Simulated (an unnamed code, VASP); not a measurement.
## Na4TiO3 in VASP and in the unnamed code

INCAR

```
SYSTEM = Na4TiO3
PREC     = Accurate       ! precision mode
ENCUT    = 600            ! plane-wave cutoff, eV
EDIFF    = 1E-7           ! SCF threshold, eV
ISMEAR   = 0              ! smearing method
SIGMA    = 0.15           ! smearing width, eV
LREAL    = .FALSE.        ! projectors in reciprocal space
LASPH    = .TRUE.         ! aspherical terms in the spheres
NELM     = 200            ! most SCF steps
ALGO     = Normal         ! electronic algorithm
ISIF     = 3              ! what is computed and relaxed
LWAVE    = .FALSE.        ! write WAVECAR
LCHARG   = .FALSE.        ! write CHGCAR
ISPIN    = 2              ! spin polarisation
MAGMOM   = 0 0 0 0 1 0 0 0 ! initial moments
LORBIT   = 11             ! projections on sites
LMAXMIX  = 4              ! l up to which the mixer works
GGA      = PE             ! functional
IBRION   = 2              ! ionic algorithm
NSW      = 36             ! ionic steps
EDIFFG   = -0.08          ! ionic threshold
GGA_COMPAT= .FALSE.      
NELMIN   = 4
```

Contents of KPOINTS:

```
Automatic mesh
0
G
  2 2 2
  0 0 0
```

POSCAR

```
Na4TiO3
1.0
    5.4789083600      0.0000000000      0.0000000000
    0.0000000000      5.4789083600      0.0000000000
    0.0000000000      0.0000000000      5.4789083600
Na Ti O
4 1 3
Direct
    0.2203429900      0.2203429900      0.2203429900
    0.2203429900      0.7796570100      0.7796570100
    0.7796570100      0.2203429900      0.7796570100
    0.7796570100      0.7796570100      0.2203429900
    0.0000000000      0.0000000000      0.0000000000
    0.0000000000      0.0000000000      0.5000000000
    0.0000000000      0.5000000000      0.0000000000
    0.5000000000      0.0000000000      0.0000000000
```

Input for the unnamed code:

```yaml
crystal:
  lattice:
    - [5.47890836, 0.0, 0.0]
    - [0.0, 5.47890836, 0.0]
    - [0.0, 0.0, 5.47890836]
  atoms:
    - { symbol: Na, position: [0.22034299, 0.22034299, 0.22034299] }
    - { symbol: Na, position: [0.22034299, 0.77965701, 0.77965701] }
    - { symbol: Na, position: [0.77965701, 0.22034299, 0.77965701] }
    - { symbol: Na, position: [0.77965701, 0.77965701, 0.22034299] }
    - { symbol: Ti, position: [0.0, 0.0, 0.0], spin: 1.0 }
    - { symbol: O, position: [0.0, 0.0, 0.5] }
    - { symbol: O, position: [0.0, 0.5, 0.0] }
    - { symbol: O, position: [0.5, 0.0, 0.0] }
basis:
  ecutwfc: 420
kpoints:
  mp_grid: { grid: [2, 2, 2] }
hamiltonian:
  xc: pbe
scf:
  occupations: { method: gaussian, width: 0.15 }
  lower_state_search: "off"
output:
  forces: true
  stress: true
  eigenvalues: true
  populations: true
magnetization:
  spin_polarized: true
relax:
  adjacent_minimum: "off"
  f_tol: 0.08
  max_steps: 16
  cell: { stress_tol: 0.8 }
```

Change from the starting cell: species swapped into the Li3SbS4 type (P-43m, No. 215).

Alike in both runs: task relaxation of cell and atoms; functional PBE; k mesh 2 × 2 × 2; occupations gaussian, width 0.15 eV; collinear spin.

|  | VASP | unnamed code |
| --- | --- | --- |
| version | VASP 6.6.1 | unnamed code |
| potentials or method | VASP PAW PBE potentials, release 64 (Na_pv, Ti_sv, O) | scalar-relativistic, plane waves, PAW |
| plane-wave cutoff (eV) | 600 | 420 |
| valence electrons in the cell | 58 | 66 |

```csv
,VASP,unnamed code,unnamed code less VASP
"gap on the k mesh at the Fermi level, each at its own relaxed structure (eV)",none,none,-
net moment per atom (μB),0.04,0.17,+0.135
size of the moment on the site where the two differ most (μB),0.02,1.25,+1.237
relaxed volume (Å³/atom),13.92,14.17,+0.253
relaxed length of the cell vector where the two differ most in proportion (Å),4.811,4.840,+0.0289
```

The net moments are unlike, so the other rows may belong to different states. Site moments also hang on the region over which each program counts them. A gap of «none» marks a metal or a gap that the smearing closes. VASP's potentials hold 58 valence electrons a cell and the unnamed code's 66, so a difference there can come from the potentials and not from the codes.

The k mesh is coarse, so the values compare programs but aren't converged. Noted on VASP's run: the volume moved by over 15 %.

Time and hardware:

|  | VASP | unnamed code |
| --- | --- | --- |
| wall time | not given | 40 s |
| run on | 1 core | 1 thread |
| processor | virtual AMD Turin | Intel Xeon at 2.7 GHz |
| launch command | `mpirun -np 1 vasp_std > vasp.out` | `dft run input.yaml --threads 1 --pin off --max-ram 2560MiB --backend cpu --events-out ev --progress --plain --runs-dir out` |

Each run was timed once on a shared host, so it is rough. The unnamed code's time covers its whole relaxation, of 9 steps. The unnamed code was a development build.
